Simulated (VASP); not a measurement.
# CO2 (I-42d) in VASP: settings compared

CO2 is run at these levels: PBE, r2SCAN; tasks: single point.

Program: VASP 6.6.1. These are calculated values, not measurements. Logs are shortened: lines on timing, memory, paths and dates and some standing lists are left out, and cuts for length are marked.

**1. The cell of the first run**

Symmetry: I-42d, No. 122, tetragonal system. Conventional cell: a = 4.003 Å, b = 4.003 Å, c = 6.044 Å, α = 90.00°, β = 90.00°, γ = 90.00°. Within 1.9 Å of C (site symmetry -4) lie 4 O at 1.42 Å. O (site symmetry 2) has 2 C at 1.42 Å within 1.9 Å.

**2. Single point, PBE (8.07 Å³/atom)**

File INCAR:

```
PREC     = Accurate       # precision mode
ENCUT    = 520            # plane-wave cutoff, eV
EDIFF    = 1E-6           # SCF threshold, eV
ISMEAR   = 0              # smearing method
SIGMA    = 0.01           # smearing width, eV
LREAL    = False          # projectors in reciprocal space
LASPH    = True           # aspherical terms in the spheres
NELM     = 100            # most SCF steps
ALGO     = Normal         # electronic algorithm
ISIF     = 2              # what is computed and relaxed
LWAVE    = False          # write WAVECAR
LCHARG   = False          # write CHGCAR
GGA      = PE             # functional
NBANDS   = 25             # bands
```

File KPOINTS:

```
Automatic mesh
0
Gamma
  8 8 8
```

File POSCAR:

```
CO2
1.0
   -2.0017154176      2.0017154176      3.0217660829
    2.0017154176     -2.0017154176      3.0217660829
    2.0017154176      2.0017154176     -3.0217660829
C O
2 4
Direct
    0.0000000000      0.0000000000      0.0000000000
    0.7500000000      0.2500000000      0.5000000000
    0.3750000000      0.2893442463      0.4143442463
    0.7106557537      0.1250000000      0.0856557537
    0.8750000000      0.9606557537      0.5856557537
    0.0393442463      0.6250000000      0.9143442463
```

Potentials or basis: VASP PAW PBE potentials, release 64 (C, O).

Command:

```
$ cat potpaw_PBE.64/C/POTCAR potpaw_PBE.64/O/POTCAR > POTCAR
$ mpirun -np 1 vasp_std > vasp.out
```

OUTCAR:

```text
PREC = Accurate
   ENCUT = 520
   EDIFF = 1E-6
   ISMEAR = 0
   LREAL = False
   LASPH = True
   NELM = 100
   ISIF = 2
   GGA = PE

 ion  position               nearest neighbor table
   1  0.000  0.000  0.000-   3 1.42   4 1.42   5 1.42   6 1.42
   2  0.750  0.250  0.500-   3 1.42   4 1.42   5 1.42   6 1.42
   3  0.375  0.289  0.414-   1 1.42   2 1.42
   4  0.711  0.125  0.086-   1 1.42   2 1.42
   5  0.875  0.961  0.586-   1 1.42   2 1.42
   6  0.039  0.625  0.914-   1 1.42   2 1.42

  LATTYP: Found a body centered tetragonal cell.
 ALAT       =     4.0034308352
 C/A-ratio  =     1.5095882543

  Lattice vectors:

 A1 = (  -2.0017154176,   2.0017154176,   3.0217660829)
 A2 = (   2.0017154176,  -2.0017154176,   3.0217660829)
 A3 = (   2.0017154176,   2.0017154176,  -3.0217660829)

Analysis of symmetry for initial positions (statically):
=====================================================================
 Subroutine PRICEL returns:
 Original cell was already a primitive cell.

 Routine SETGRP: Setting up the symmetry group for a
 body centered tetragonal supercell.

 Subroutine GETGRP returns: Found  8 space group operations
 (whereof  4 operations were pure point group operations)
 out of a pool of 16 trial point group operations.

The static configuration has the point symmetry S_4 .
 The point group associated with its full space group is D_2d.

Analysis of symmetry for dynamics (positions and initial velocities):
=====================================================================
 Subroutine PRICEL returns:
 Original cell was already a primitive cell.

 Routine SETGRP: Setting up the symmetry group for a
 body centered tetragonal supercell.

 Subroutine GETGRP returns: Found  8 space group operations
 (whereof  4 operations were pure point group operations)
 out of a pool of 16 trial point group operations.

The dynamic configuration has the point symmetry S_4 .
 The point group associated with its full space group is D_2d.

 Subroutine INISYM returns: Found  8 space group operations
 (whereof  4 operations are pure point group operations),
 and found     1 'primitive' translations

----------------------------------------------------------------------------------------

                                     Primitive cell

  volume of cell :      48.4312

  direct lattice vectors                    reciprocal lattice vectors
    -2.001715418  2.001715418  3.021766083     0.000000000  0.249785757  0.165466150
     2.001715418 -2.001715418  3.021766083     0.249785757  0.000000000  0.165466150
     2.001715418  2.001715418 -3.021766083     0.249785757  0.249785757  0.000000000

  length of vectors
     4.140627910  4.140627910  4.140627910     0.299619711  0.299619711  0.353250405

  position of ions in fractional coordinates (direct lattice)
     0.000000000  0.000000000  0.000000000
     0.750000000  0.250000000  0.500000000
     0.375000000  0.289344246  0.414344246
     0.710655754  0.125000000  0.085655754
     0.875000000  0.960655754  0.585655754
     0.039344246  0.625000000  0.914344246

  ion indices of the primitive-cell ions
   primitive index   ion index
                 1           1
                 2           2
                 3           3
                 4           4
                 5           5
                 6           6

----------------------------------------------------------------------------------------

 KPOINTS: Automatic mesh

Automatic generation of k-mesh.
 Grid dimensions read from file:
 generate k-points for:    8    8    8

 Generating k-lattice:

  Cartesian coordinates                     Fractional coordinates (reciprocal lattice)
     0.000000000  0.031223220  0.020683269     0.125000000  0.000000000  0.000000000
     0.031223220  0.000000000  0.020683269     0.000000000  0.125000000  0.000000000
     0.031223220  0.031223220  0.000000000     0.000000000  0.000000000  0.125000000

  Length of vectors
     0.037452464  0.037452464  0.044156301

  Shift w.r.t. Gamma in fractional coordinates (k-lattice)
     0.000000000  0.000000000  0.000000000

 Subroutine IBZKPT returns following result:
 ===========================================

 Found     59 irreducible k-points:

 Following reciprocal coordinates:
            Coordinates               Weight
  0.000000  0.000000  0.000000      1.000000
  0.125000 -0.000000  0.000000      8.000000
  0.250000 -0.000000  0.000000      8.000000
  0.375000 -0.000000  0.000000      8.000000
  0.500000 -0.000000  0.000000      4.000000
  0.125000  0.125000  0.000000      8.000000
[... 16 lines left out ...]
  0.250000  0.125000  0.125000     16.000000
  0.375000  0.125000  0.125000      8.000000
 [... further k-points ...]
   k-points           NKPTS =     59   k-points in BZ     NKDIM =     59   number of bands    NBANDS=     25
   number of dos      NEDOS =    301   number of ions     NIONS =      6
   total plane-waves  NPLWV =  32768
   dimension x,y,z NGX =    32 NGY =   32 NGZ =   32
   dimension x,y,z NGXF=    64 NGYF=   64 NGZF=   64
   ions per type =               2   4
   NGX,Y,Z   is equivalent  to a cutoff of  12.85, 12.85, 12.85 a.u.
   NGXF,Y,Z  is equivalent  to a cutoff of  25.70, 25.70, 25.70 a.u.
 SYSTEM =  unknown system
   PREC   = accura    normal or accurate (medium, high low for compatibility)
   ISTART =      0    job   : 0-new  1-cont  2-samecut
   ICHARG =      2    charge: 1-file 2-atom 10-const
   ISPIN  =      1    spin polarized calculation?
   LNONCOLLINEAR =      F non collinear calculations
   LSORBIT =      F    spin-orbit coupling
   LASPH  =      T    aspherical Exc in radial PAW
   ENCUT  =  520.0 eV  38.22 Ry    6.18 a.u.   7.70  7.70  7.70*2*pi/ulx,y,z
   NELM   =    100;   NELMIN=  2; NELMDL= -5     # of ELM steps
   EDIFF  = 0.1E-05   stopping-criterion for ELM
   LREAL  =      F    real-space projection
   EDIFFG = 0.1E-04   stopping-criterion for IOM
   NSW    =      0    number of steps for IOM
   IBRION =     -1    ionic relax: 0-MD 1-quasi-New 2-CG
   NFREE  =      0    steps in history (QN), initial steepest desc. (CG)
   ISIF   =      2    stress and relaxation
   ISYM   =      2    0-nonsym 1-usesym 2-fastsym
   POTIM  = 0.5000    time-step for ionic-motion
   TEBEG  =    0.0;   TEEND  =   0.0 temperature during run
   PSTRESS=    0.0 pullay stress
   NELECT =      32.0000    total number of electrons
   NUPDOWN=      -1.0000    fix difference up-down
   EMIN   =  10.00;   EMAX   =-10.00  energy-range for DOS
   EFERMI =   0.00;   METHOD = LEGACY
   ISMEAR =     0;   SIGMA  =   0.01  broadening in eV -4-tet -1-fermi 0-gaus
   EFERMI_NEDOS =   21; number of points for ismear=-14 and -15
   IALGO  =     38    algorithm
   IMIX   =      4    mixing-type and parameters
     AMIX     =   0.40;   BMIX     =  1.00
     AMIX_MAG =   1.60;   BMIX_MAG =  1.00
  volume/ion in A,a.u.               =       8.07        54.47
  Fermi-wavevector in a.u.,A,eV,Ry     =   1.425880  2.694523 27.662466  2.033134
  Thomas-Fermi vector in A             =   2.546217
   LORBIT       =      0    0 simple, 1 ext, 2 COOP (PROOUT), +10 PAW based schemes
   GGA     = PE    functional components
   LHFCALC =     F    Hartree Fock is set to
   AEXX    =    0.0000 exact exchange contribution
   IVDW    =     0    specifies the selected vdW correction
   LEPSILON=     F    determine dielectric tensor
   LRPA    =     F    only Hartree local field effects (RPA)
 non-spin polarized calculation
 Gauss-broadening in eV      SIGMA  =   0.01
  energy-cutoff  :      520.00
  volume of cell :       48.43
 maximum number of plane-waves:      1339
   NGX = 15   NGY = 15   NGZ = 15

 number of electron      32.0000000 magnetization

 Free energy of the ion-electron system (eV)
  ---------------------------------------------------
  ext. energy  EPLUGINS =         0.00000000
  ---------------------------------------------------
  free energy    TOTEN  =       -43.41147477 eV

  energy without entropy =      -43.41147477  energy(sigma->0) =      -43.41147477

 E-fermi :   1.9359     XC(G=0): -10.9065

 val. band max:        1.8185150935   @ k =   0.5000   0.5000   0.5000
 cond. band min:       9.3304576616   @ k =   0.0000   0.0000   0.0000
 fundamental gap:      7.5119425681
 Fermi energy:         1.9358796948

 k-point     1 :       0.0000    0.0000    0.0000
  band No.  band energies     occupation
      1     -21.8180      2.00000
      2     -16.9422      2.00000
      3     -16.9422      2.00000
      4     -16.2926      2.00000
      5     -12.5294      2.00000
      6      -7.5566      2.00000
[... 17 lines left out ...]
     24      16.5580      0.00000
     25      16.5580      0.00000

 k-point     2 :       0.1250   -0.0000    0.0000
  band No.  band energies     occupation
      1     -21.7209      2.00000
      2     -17.1612      2.00000
      3     -16.9658      2.00000
      4     -16.4202      2.00000
      5     -12.2175      2.00000
      6      -7.5483      2.00000
[... 17 lines left out ...]
     24      16.4565      0.00000
     25      16.6284      0.00000

 k-point     3 :       0.2500   -0.0000    0.0000
  band No.  band energies     occupation
      1     -21.4478      2.00000
      2     -17.7907      2.00000
      3     -17.0144      2.00000
      4     -16.5644      2.00000
      5     -11.5671      2.00000
      6      -7.5535      2.00000
[... 552 lines left out ...]
 k-point    23 :       0.2500    0.1250    0.1250
  band No.  band energies     occupation
      1     -20.8291      2.00000
      2     -18.8242      2.00000
      3     -17.0961      2.00000
      4     -16.7344      2.00000
      5     -10.5918      2.00000
      6      -8.2324      2.00000
[... 17 lines left out ...]
     24      15.8631      0.00000
     25      16.5113      0.00000

 k-point    24 :       0.3750    0.1250    0.1250
  band No.  band energies     occupation
      1     -20.6022      2.00000
      2     -19.1319      2.00000
      3     -17.1078      2.00000
      4     -16.7797      2.00000
      5     -10.3520      2.00000
      6      -8.2748      2.00000
[... 17 lines left out ...]
     24      15.6631      0.00000
     25      16.6730      0.00000

 [... further k-points ...]

------------------------ aborting loop because EDIFF is reached ----------------------------------------

  FORCE on cell =-STRESS in cart. coord.  units (eV):
  Direction    XX          YY          ZZ          XY          YZ          ZX
  --------------------------------------------------------------------------------------
  -------------------------------------------------------------------------------------
  Total       -1.8000062     -1.8000062     -1.7228207      0.0000000      0.0000000      0.0000000
  in kB      -59.5468898    -59.5468898    -56.9934766      0.0000000      0.0000000      0.0000000
  external PRESSURE =     -58.6957520 kB  Pullay stress =       0.0000000 kB

 VOLUME and BASIS-vectors are now :
 -----------------------------------------------------------------------------
  energy-cutoff  :      520.00
  volume of cell :       48.43
      direct lattice vectors                 reciprocal lattice vectors
    -2.001715418  2.001715418  3.021766083     0.000000000  0.249785757  0.165466150
     2.001715418 -2.001715418  3.021766083     0.249785757  0.000000000  0.165466150
     2.001715418  2.001715418 -3.021766083     0.249785757  0.249785757  0.000000000

 POSITION                                       TOTAL-FORCE (eV/Angst)
 -----------------------------------------------------------------------------------
      0.00000      0.00000      0.00000         0.000000      0.000000     -0.000000
      0.00000      2.00172      1.51088         0.000000      0.000000     -0.000000
      0.65794      1.00086      0.75544        -0.308992      0.000000      0.000000
     -1.00086      1.34377      2.26632         0.000000      0.308992     -0.000000
      1.34377      1.00086      3.77721         0.308992      0.000000     -0.000000
      3.00257      0.65794     -0.75544         0.000000     -0.308992      0.000000
 -----------------------------------------------------------------------------------
    total drift:                                0.000003      0.000003      0.000003

  FREE ENERGIE OF THE ION-ELECTRON SYSTEM (eV)
  ---------------------------------------------------
  free  energy   TOTEN  =       -43.4114747709 eV

  energy  without entropy=      -43.4114747709  energy(sigma->0) =      -43.41147477
```

Wall time 26 s (1 thread of Intel Xeon 6975P-C (Granite Rapids), shared host); peak memory 0.2 GiB.

Results:

```
Free energy            : -43.4115 eV
Pressure               : -5.9 GPa
Largest force          : 0.309 eV/Å
Band gap on the k mesh : 7.51 eV (least direct gap 7.90 eV)
```

Forces in eV/Å, atoms in the order of the input:
```
C    0.000  0.000  0.000
C    0.000  0.000  0.000
O   -0.309  0.000  0.000
O    0.000  0.309  0.000
O    0.309  0.000  0.000
O    0.000 -0.309  0.000
```

Stress tensor (GPa, compression positive):
```
-5.95  0.00  0.00
 0.00 -5.95  0.00
 0.00  0.00 -5.70
```

Levels at points of the mesh, in eV from the valence-band top:
| k point | band 14 | band 15 | band 16 | band 17 | band 18 | band 19 |
| --- | --- | --- | --- | --- | --- | --- |
| (0.00, 0.00, 0.00) | -0.86 | -0.86 | -0.44 | 7.51 | 8.57 | 8.91 |
| (0.50, 0.00, 0.00) | -1.28 | -0.39 | -0.01 | 7.94 | 8.96 | 9.26 |
| (0.50, 0.50, 0.00) | -0.62 | -0.50 | -0.50 | 8.47 | 8.47 | 9.56 |
| (0.50, 0.50, 0.50) | -2.77 | 0.00 | 0.00 | 8.64 | 8.64 | 10.15 |

Caveat: the cell stands under tension.

**3. Single point, PBE (8.31 Å³/atom)**

This run uses another cell than the first one, of 8.31 Å³/atom.

File INCAR:

```
SYSTEM = CO2
PREC     = Accurate       ! precision mode
ENCUT    = 520            ! plane-wave cutoff, eV
EDIFF    = 1E-6           ! SCF threshold, eV
ISMEAR   = 0              ! smearing method
SIGMA    = 0.01           ! smearing width, eV
LREAL    = .FALSE.        ! projectors in reciprocal space
LASPH    = .TRUE.         ! aspherical terms in the spheres
NELM     = 60             ! most SCF steps
ALGO     = Normal         ! electronic algorithm
ISIF     = 2              ! what is computed and relaxed
LWAVE    = .FALSE.        ! write WAVECAR
LCHARG   = .TRUE.         ! write CHGCAR
GGA      = PE             ! functional
LELF     = .TRUE.         ! ELF
LVHAR    = .TRUE.       
NBANDS   = 25             ! bands
```

File KPOINTS:

```
Automatic mesh
0
G
  8 8 8
  0 0 0
```

Edit POSCAR of step 2 so:

```diff
@@ -2,5 +2,5 @@
 1.0
-   -2.0017154176      2.0017154176      3.0217660829
-    2.0017154176     -2.0017154176      3.0217660829
-    2.0017154176      2.0017154176     -3.0217660829
+   -2.0209638620      2.0209638620      3.0508233086
+    2.0209638620     -2.0209638620      3.0508233086
+    2.0209638620      2.0209638620     -3.0508233086
 C O
```

Potentials or basis: VASP PAW PBE potentials, release 64 (C, O).

Command:

```
$ cat potpaw_PBE.64/C/POTCAR potpaw_PBE.64/O/POTCAR > POTCAR
$ mpirun -np 1 vasp_std > vasp.out
```

Wall time 26 s (1 thread of Intel Xeon 6975P-C (Granite Rapids), shared host); peak memory 0.19 GiB.

The run converged. Its results:

| Item | Value |
| --- | --- |
| Free energy | -43.3352 eV |
| Pressure | -12.1 GPa |
| Largest force | 0.651 eV/Å |
| Band gap on the k mesh | 7.35 eV (least direct gap 7.69 eV) |

Forces on the atoms (eV/Å):
```
C    0.000  0.000  0.000
C    0.000  0.000  0.000
O   -0.651  0.000  0.000
O    0.000  0.651  0.000
O    0.651  0.000  0.000
O    0.000 -0.651  0.000
```

Stress tensor (GPa, compression positive):
```
-12.31   0.00   0.00
  0.00 -12.31   0.00
  0.00   0.00 -11.57
```

Levels at points of the mesh, in eV from the valence-band top:
```tsv
k point	band 14	band 15	band 16	band 17	band 18	band 19
(0.00, 0.00, 0.00)	-0.84	-0.84	-0.44	7.38	8.07	8.63
(0.50, 0.00, 0.00)	-1.23	-0.38	-0.03	7.70	8.52	9.00
(0.50, 0.50, 0.00)	-0.60	-0.50	-0.50	8.12	8.12	9.28
(0.50, 0.50, 0.50)	-2.72	0.00	0.00	8.40	8.40	9.73
```

Caveat: the cell stands under tension. PBE gaps usually lie below the measured ones, often by a third to a half.

(Continued in part 2 of 2.)
